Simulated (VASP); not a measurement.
Runs of VASP 6.6.1 on Pt3Pb. The structure is that of space group Pm-3m (No. 221), or close to it. The cells are those of the table. 

| cell | gap on the mesh (eV) | pressure (GPa) |
| --- | --- | --- |
| a = 4.031 Å, 4 atoms | none | 2.2 |
| a = 4.138 Å, 4 atoms | none | (a) |
| a = 4.003 Å, 4 atoms | none | 7.3 |
| a = 4.044 Å, 4 atoms | none | -0.1 |
| a = 3.975 Å, 4 atoms | none | (b) |

Alike in all rows: task electric field gradients; level LDA; potentials or basis VASP PAW LDA potentials, release 64 (Pt, Pb_d); no spin polarisation; k mesh 9 × 9 × 9; cutoff (eV) 400; smearing fermi-dirac 0.03 eV.

Task: Estimate the missing entries.

Result: (a) -12.5; (b) 13.1.

Caveats: spin-orbit coupling is left out, which moves the levels of the heavy elements; the cell stands under pressure (at least some runs); the cell stands under tension (at least some runs).

A k mesh can miss the band edges, and the runs leave out spin-orbit coupling on Pb, Pt.

A gap of «none» marks levels without a gap at the run's occupations.

Run times: 5 timed runs behind this (inputs of 4 atoms) took 27 to 58 s of wall time each (median 48 s), on one MPI rank of Intel Xeon (Emerald Rapids) or Intel Xeon 8481C. Launch command: `mpirun -np 1 vasp_std > vasp.out`. The hosts were shared, so the times are rough.
